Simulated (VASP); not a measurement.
# MgO (Fm-3m) in VASP: further runs

Runs on MgO. Level: PBE. Tasks: single point.

Everything below comes from runs of VASP 6.6.1. Logs are shortened: lines on timing, memory, paths and dates and some standing lists are left out, and cuts for length are marked.

**1. The cell of the first run**

The structure is cubic, space group Fm-3m (No. 225). The conventional cell has a = 4.257 Å, b = 4.257 Å, c = 4.257 Å, α = 90.00°, β = 90.00°, γ = 90.00°. Within 2.8 Å of Mg (site symmetry m-3m) lie 6 O at 2.13 Å. Within 2.8 Å of O (site symmetry m-3m) lie 6 Mg at 2.13 Å.

**2. Single point, PBE (9.65 Å³/atom)**

INCAR reads:

```
SYSTEM = MgO
PREC = Accurate
ENCUT = 840
EDIFF = 1E-6
ISMEAR = 0
SIGMA = 0.02
LREAL = .False.
LASPH = .True.
NELM = 120
ALGO = Normal
ISIF = 2
LWAVE = .False.
LCHARG = .False.
GGA = PE
NBANDS = 15
GGA_COMPAT = .False.
```

KPOINTS reads:

```
regular mesh
0
Gamma
  8 8 8
  0 0 0
```

POSCAR reads:

```
MgO
1.0
    0.0000000000      2.1287000000      2.1287000000
    2.1287000000      0.0000000000      2.1287000000
    2.1287000000      2.1287000000      0.0000000000
Mg O
1 1
Direct
    0.0000000000      0.0000000000      0.0000000000
    0.5000000000      0.5000000000      0.5000000000
```

Potentials or basis: VASP PAW PBE potentials, release 64 (Mg_sv, O).

On the command line:

```sh
$ cat potpaw_PBE.64/Mg_sv/POTCAR potpaw_PBE.64/O/POTCAR > POTCAR
$ mpirun -np 1 vasp_std > vasp.out
```

OUTCAR:

```text
SYSTEM = MgO
   PREC = Accurate
   ENCUT = 840
   EDIFF = 1E-6
   ISMEAR = 0
   LREAL = .False.
   LASPH = .True.
   NELM = 120
   ISIF = 2
   GGA = PE

 ion  position               nearest neighbor table
   1  0.000  0.000  0.000-
   2  0.500  0.500  0.500-

  LATTYP: Found a face centered cubic cell.
 ALAT       =     4.2574000000

  Lattice vectors:

 A1 = (   0.0000000000,   2.1287000000,   2.1287000000)
 A2 = (   2.1287000000,   0.0000000000,   2.1287000000)
 A3 = (   2.1287000000,   2.1287000000,   0.0000000000)

Analysis of symmetry for initial positions (statically):
=====================================================================
 Subroutine PRICEL returns:
 Original cell was already a primitive cell.

 Routine SETGRP: Setting up the symmetry group for a
 face centered cubic supercell.

 Subroutine GETGRP returns: Found 48 space group operations
 (whereof 48 operations were pure point group operations)
 out of a pool of 48 trial point group operations.

The static configuration has the point symmetry O_h .

Analysis of symmetry for dynamics (positions and initial velocities):
=====================================================================
 Subroutine PRICEL returns:
 Original cell was already a primitive cell.

 Routine SETGRP: Setting up the symmetry group for a
 face centered cubic supercell.

 Subroutine GETGRP returns: Found 48 space group operations
 (whereof 48 operations were pure point group operations)
 out of a pool of 48 trial point group operations.

The dynamic configuration has the point symmetry O_h .

 Subroutine INISYM returns: Found 48 space group operations
 (whereof 48 operations are pure point group operations),
 and found     1 'primitive' translations

----------------------------------------------------------------------------------------

                                     Primitive cell

  volume of cell :      19.2918

  direct lattice vectors                    reciprocal lattice vectors
     0.000000000  2.128700000  2.128700000    -0.234885141  0.234885141  0.234885141
     2.128700000  0.000000000  2.128700000     0.234885141 -0.234885141  0.234885141
     2.128700000  2.128700000  0.000000000     0.234885141  0.234885141 -0.234885141

  length of vectors
     3.010436410  3.010436410  3.010436410     0.406832998  0.406832998  0.406832998

  position of ions in fractional coordinates (direct lattice)
     0.000000000  0.000000000  0.000000000
     0.500000000  0.500000000  0.500000000

  ion indices of the primitive-cell ions
   primitive index   ion index
                 1           1
                 2           2

----------------------------------------------------------------------------------------

 KPOINTS: regular mesh

Automatic generation of k-mesh.
 Grid dimensions read from file:
 generate k-points for:    8    8    8

 Generating k-lattice:

  Cartesian coordinates                     Fractional coordinates (reciprocal lattice)
    -0.029360643  0.029360643  0.029360643     0.125000000  0.000000000  0.000000000
     0.029360643 -0.029360643  0.029360643     0.000000000  0.125000000  0.000000000
     0.029360643  0.029360643 -0.029360643     0.000000000  0.000000000  0.125000000

  Length of vectors
     0.050854125  0.050854125  0.050854125

  Shift w.r.t. Gamma in fractional coordinates (k-lattice)
     0.000000000  0.000000000  0.000000000

 Subroutine IBZKPT returns following result:
 ===========================================

 Found     29 irreducible k-points:

 Following reciprocal coordinates:
            Coordinates               Weight
  0.000000  0.000000  0.000000      1.000000
  0.125000  0.000000  0.000000      8.000000
  0.250000  0.000000  0.000000      8.000000
  0.375000  0.000000  0.000000      8.000000
  0.500000  0.000000  0.000000      4.000000
  0.125000  0.125000  0.000000      6.000000
[... 16 lines left out ...]
  0.500000  0.250000  0.125000     48.000000
 -0.375000  0.250000  0.125000     24.000000
 [... further k-points ...]
   k-points           NKPTS =     29   k-points in BZ     NKDIM =     29   number of bands    NBANDS=     15
   number of dos      NEDOS =    301   number of ions     NIONS =      2
   total plane-waves  NPLWV =  21952
   dimension x,y,z NGX =    28 NGY =   28 NGZ =   28
   dimension x,y,z NGXF=    56 NGYF=   56 NGZF=   56
   ions per type =               1   1
   NGX,Y,Z   is equivalent  to a cutoff of  15.46, 15.46, 15.46 a.u.
   NGXF,Y,Z  is equivalent  to a cutoff of  30.92, 30.92, 30.92 a.u.
 SYSTEM =  MgO
   PREC   = accura    normal or accurate (medium, high low for compatibility)
   ISTART =      0    job   : 0-new  1-cont  2-samecut
   ICHARG =      2    charge: 1-file 2-atom 10-const
   ISPIN  =      1    spin polarized calculation?
   LNONCOLLINEAR =      F non collinear calculations
   LSORBIT =      F    spin-orbit coupling
   LASPH  =      T    aspherical Exc in radial PAW
   ENCUT  =  840.0 eV  61.74 Ry    7.86 a.u.   7.11  7.11  7.11*2*pi/ulx,y,z
   NELM   =    120;   NELMIN=  2; NELMDL= -5     # of ELM steps
   EDIFF  = 0.1E-05   stopping-criterion for ELM
   LREAL  =      F    real-space projection
   EDIFFG = 0.1E-04   stopping-criterion for IOM
   NSW    =      0    number of steps for IOM
   IBRION =     -1    ionic relax: 0-MD 1-quasi-New 2-CG
   NFREE  =      0    steps in history (QN), initial steepest desc. (CG)
   ISIF   =      2    stress and relaxation
   ISYM   =      2    0-nonsym 1-usesym 2-fastsym
   POTIM  = 0.5000    time-step for ionic-motion
   TEBEG  =    0.0;   TEEND  =   0.0 temperature during run
   PSTRESS=    0.0 pullay stress
   NELECT =      16.0000    total number of electrons
   NUPDOWN=      -1.0000    fix difference up-down
   EMIN   =  10.00;   EMAX   =-10.00  energy-range for DOS
   EFERMI =   0.00;   METHOD = LEGACY
   ISMEAR =     0;   SIGMA  =   0.02  broadening in eV -4-tet -1-fermi 0-gaus
   EFERMI_NEDOS =   21; number of points for ismear=-14 and -15
   IALGO  =     38    algorithm
   IMIX   =      4    mixing-type and parameters
     AMIX     =   0.40;   BMIX     =  1.00
     AMIX_MAG =   1.60;   BMIX_MAG =  1.00
  volume/ion in A,a.u.               =       9.65        65.09
  Fermi-wavevector in a.u.,A,eV,Ry     =   1.538121  2.906626 32.188864  2.365815
  Thomas-Fermi vector in A             =   2.644534
   LORBIT       =      0    0 simple, 1 ext, 2 COOP (PROOUT), +10 PAW based schemes
   GGA     = PE    functional components
   LHFCALC =     F    Hartree Fock is set to
   AEXX    =    0.0000 exact exchange contribution
   IVDW    =     0    specifies the selected vdW correction
   LEPSILON=     F    determine dielectric tensor
   LRPA    =     F    only Hartree local field effects (RPA)
 non-spin polarized calculation
 Gauss-broadening in eV      SIGMA  =   0.02
  energy-cutoff  :      840.00
  volume of cell :       19.29
 maximum number of plane-waves:      1090
   NGX = 15   NGY = 15   NGZ = 15

 number of electron      15.9999997 magnetization

 Free energy of the ion-electron system (eV)
  ---------------------------------------------------
  ext. energy  EPLUGINS =         0.00000000
  ---------------------------------------------------
  free energy    TOTEN  =       -11.88491172 eV

  energy without entropy =      -11.88491172  energy(sigma->0) =      -11.88491172

 E-fermi :   2.9004     XC(G=0): -11.2305

 val. band max:        2.6886297450   @ k =   0.0000   0.0000   0.0000
 cond. band min:       7.1229562561   @ k =   0.0000   0.0000   0.0000
 fundamental gap:      4.4343265111
 Fermi energy:         2.9003718099

 k-point     1 :       0.0000    0.0000    0.0000
  band No.  band energies     occupation
      1     -69.6923      2.00000
      2     -36.4208      2.00000
      3     -36.4208      2.00000
      4     -36.4208      2.00000
      5     -14.3997      2.00000
      6       2.6886      2.00000
      7       2.6886      2.00000
      8       2.6886      2.00000
      9       7.1230      0.00000
     10      18.3116      0.00000
     11      18.3116      0.00000
     12      18.3116      0.00000
     13      22.1405      0.00000
     14      23.8853      0.00000
     15      23.8853      0.00000

 k-point     2 :       0.1250    0.0000    0.0000
  band No.  band energies     occupation
      1     -69.6911      2.00000
      2     -36.4319      2.00000
      3     -36.4219      2.00000
      4     -36.4219      2.00000
      5     -14.2415      2.00000
      6       1.7480      2.00000
      7       2.5910      2.00000
      8       2.5910      2.00000
      9       8.0399      0.00000
     10      16.6426      0.00000
     11      18.6518      0.00000
     12      18.6518      0.00000
     13      22.8769      0.00000
     14      22.8769      0.00000
     15      24.2027      0.00000

 k-point     3 :       0.2500    0.0000    0.0000
  band No.  band energies     occupation
      1     -69.6887      2.00000
      2     -36.4590      2.00000
      3     -36.4248      2.00000
      4     -36.4248      2.00000
      5     -13.8330      2.00000
      6       0.0944      2.00000
      7       2.3656      2.00000
      8       2.3656      2.00000
      9       9.4981      0.00000
     10      15.0653      0.00000
     11      19.0881      0.00000
     12      19.0881      0.00000
     13      22.4887      0.00000
     14      22.4887      0.00000
     15      24.2105      0.00000

 k-point     4 :       0.3750    0.0000    0.0000
  band No.  band energies     occupation
      1     -69.6860      2.00000
      2     -36.4857      2.00000
      3     -36.4275      2.00000
      4     -36.4275      2.00000
      5     -13.3765      2.00000
      6      -1.2572      2.00000
      7       2.1531      2.00000
      8       2.1531      2.00000
      9      10.2683      0.00000
     10      14.7688      0.00000
     11      18.8712      0.00000
     12      18.8712      0.00000
     13      23.4526      0.00000
     14      23.7749      0.00000
     15      23.7749      0.00000
[... 307 lines left out ...]
 k-point    22 :       0.3750    0.2500    0.1250
  band No.  band energies     occupation
      1     -69.6866      2.00000
      2     -36.4643      2.00000
      3     -36.4382      2.00000
      4     -36.4288      2.00000
      5     -13.5482      2.00000
      6      -0.2467      2.00000
      7       1.5859      2.00000
      8       2.1024      2.00000
      9      10.8744      0.00000
     10      14.0456      0.00000
     11      17.4408      0.00000
     12      19.8803      0.00000
     13      20.5106      0.00000
     14      24.7616      0.00000
     15      28.0036      0.00000

 k-point    23 :       0.5000    0.2500    0.1250
  band No.  band energies     occupation
      1     -69.6846      2.00000
      2     -36.4785      2.00000
      3     -36.4453      2.00000
      4     -36.4327      2.00000
      5     -13.1950      2.00000
      6      -0.9010      2.00000
      7       1.0334      2.00000
      8       1.8602      2.00000
      9      11.9203      0.00000
     10      14.1239      0.00000
     11      16.2890      0.00000
     12      19.4649      0.00000
     13      22.0333      0.00000
     14      24.6907      0.00000
     15      28.2221      0.00000

 k-point    24 :      -0.3750    0.2500    0.1250
  band No.  band energies     occupation
      1     -69.6838      2.00000
      2     -36.4847      2.00000
      3     -36.4473      2.00000
      4     -36.4350      2.00000
      5     -13.0390      2.00000
      6      -1.1763      2.00000
      7       0.8332      2.00000
      8       1.7451      2.00000
      9      12.1414      0.00000
     10      14.5851      0.00000
     11      15.8745      0.00000
     12      19.2186      0.00000
     13      22.8480      0.00000
     14      24.3542      0.00000
     15      28.3696      0.00000

 [... further k-points ...]

------------------------ aborting loop because EDIFF is reached ----------------------------------------

  FORCE on cell =-STRESS in cart. coord.  units (eV):
  Direction    XX          YY          ZZ          XY          YZ          ZX
  --------------------------------------------------------------------------------------
  -------------------------------------------------------------------------------------
  Total       -0.0404990     -0.0404990     -0.0404990      0.0000000      0.0000000      0.0000000
  in kB       -3.3634195     -3.3634195     -3.3634195      0.0000000      0.0000000      0.0000000
  external PRESSURE =      -3.3634195 kB  Pullay stress =       0.0000000 kB

 VOLUME and BASIS-vectors are now :
 -----------------------------------------------------------------------------
  energy-cutoff  :      840.00
  volume of cell :       19.29
      direct lattice vectors                 reciprocal lattice vectors
     0.000000000  2.128700000  2.128700000    -0.234885141  0.234885141  0.234885141
     2.128700000  0.000000000  2.128700000     0.234885141 -0.234885141  0.234885141
     2.128700000  2.128700000  0.000000000     0.234885141  0.234885141 -0.234885141

 POSITION                                       TOTAL-FORCE (eV/Angst)
 -----------------------------------------------------------------------------------
      0.00000      0.00000      0.00000         0.000000     -0.000000      0.000000
      2.12870      2.12870      2.12870        -0.000000      0.000000     -0.000000
 -----------------------------------------------------------------------------------
    total drift:                                0.000000      0.000000      0.000000

  FREE ENERGIE OF THE ION-ELECTRON SYSTEM (eV)
  ---------------------------------------------------
  free  energy   TOTEN  =       -11.8849117173 eV

  energy  without entropy=      -11.8849117173  energy(sigma->0) =      -11.88491172
```

It took 20 s on 1 thread of AMD EPYC 7R43 (Zen 3), shared host; peak memory 0.12 GiB.

What came out:

```yaml
Free_energy: -11.8849 eV
Pressure: -0.3 GPa
Band_gap_on_the_k_mesh: 4.43 eV
```

**3. Single point, PBE**

This run uses another cell than the first one, of 9.53 Å³/atom.

INCAR reads:

```
PREC = Accurate
ENCUT = 840
EDIFF = 1E-6
ISMEAR = 0
SIGMA = 0.05
LREAL = F
LASPH = T
NELM = 120
ALGO = Normal
ISIF = 2
LWAVE = F
LCHARG = T
GGA = PE
LELF = T
LVHAR = T
NBANDS = 15
GGA_COMPAT = F
```

KPOINTS reads:

```
regular mesh
0
Gamma
  8 8 8
```

POSCAR reads:

```
MgO
1.0
    0.0000000000      2.1200000000      2.1200000000
    2.1200000000      0.0000000000      2.1200000000
    2.1200000000      2.1200000000      0.0000000000
Mg O
1 1
Direct
    0.0000000000      0.0000000000      0.0000000000
    0.5000000000      0.5000000000      0.5000000000
```

Potentials or basis: VASP PAW PBE potentials, release 64 (Mg_sv, O).

On the command line:

```sh
$ cat potpaw_PBE.64/Mg_sv/POTCAR potpaw_PBE.64/O/POTCAR > POTCAR
$ mpirun -np 1 vasp_std > vasp.out
```

Run time: 15 s. Hardware: 1 thread of AMD EPYC 7R13 (Zen 3), shared host; peak memory 0.13 GiB.

It converged, with:

```
Free energy            : -11.8833 eV
Pressure               : 1.5 GPa
Band gap on the k mesh : 4.55 eV
```

Levels at points of the mesh, in eV from the valence-band top:
| k point | band 5 | band 6 | band 7 | band 8 | band 9 | band 10 | band 11 | band 12 |
| --- | --- | --- | --- | --- | --- | --- | --- | --- |
| (0.00, 0.00, 0.00) | -17.15 | 0.00 | 0.00 | 0.00 | 4.55 | 15.69 | 15.69 | 15.69 |
| (0.50, 0.00, 0.00) | -15.89 | -4.52 | -0.63 | -0.63 | 7.78 | 12.39 | 16.13 | 16.13 |
| (0.50, 0.50, 0.00) | -15.67 | -3.97 | -1.31 | -1.31 | 9.10 | 9.79 | 12.89 | 18.69 |
